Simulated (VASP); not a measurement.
The system is SnC4.

```
Sn C
1.0
    -2.71414    2.71414    2.71414
     2.71414   -2.71414    2.71414
     2.71414    2.71414   -2.71414
Sn C
1 4
Direct
  0.00000 0.00000 0.00000
  0.00000 0.00000 0.50000
  0.50000 0.00000 0.00000
  0.00000 0.50000 0.00000
  0.50000 0.50000 0.50000
```

The cell was generated, and may not be a known phase.

| Property | Result |
| --- | --- |
| Program | VASP 6.6.1 |
| Task | relaxation of cell and atoms |
| Functional | PBE |
| Potentials or basis | VASP PAW PBE potentials, release 64 (Sn_d, C) |
| Cutoff | 600 eV |
| k mesh | 4 × 4 × 4 |
| Occupations | gaussian, width 0.2 eV |
| Spin | no spin polarisation |

At the start: pressure -13.6 GPa; volume 16.00 Å³/atom.

**Question.** Where does the relaxation end?

**Answer.** Over 3 steps the energy falls by 134.1 meV/atom and the volume is 13.32 Å³/atom (-16.7 %); space group Im-3m (No. 229, to 0.1 Å) before and after.

Step by step:
```tsv
step	energy change (eV)	largest force (eV/Å)	pressure (GPa)	volume (Å³)
1	0.0000	0.0000	-13.58	79.98
2	-0.6606	0.0000	2.44	65.29
3	-0.6704	0.0000	-0.01	66.62
```

Final structure:
```yaml
crystal:
  lattice:
    - [-2.55371, 2.55371, 2.55371]
    - [2.55371, -2.55371, 2.55371]
    - [2.55371, 2.55371, -2.55371]
  atoms:
    - { symbol: Sn, position: [0.00000, 0.00000, 0.00000] }
    - { symbol: C, position: [0.00000, 0.00000, 0.50000] }
    - { symbol: C, position: [0.50000, 0.00000, 0.00000] }
    - { symbol: C, position: [0.00000, 0.50000, 0.00000] }
    - { symbol: C, position: [0.50000, 0.50000, 0.50000] }
```

Caveat: the k points lie up to 0.43 Å⁻¹ apart in the final cell, too coarse for converged energies and pressures of a metal; the volume moved by over 15 % at a fixed basis, so the end points are rough.

Run time: the PBE cell relaxation behind this (5 atoms in its input) took 74 s of wall time on one MPI rank of Intel Xeon 8481C. Launch command: `mpirun -np 1 vasp_std > vasp.out`. The host was shared with other jobs, which can slow a run.
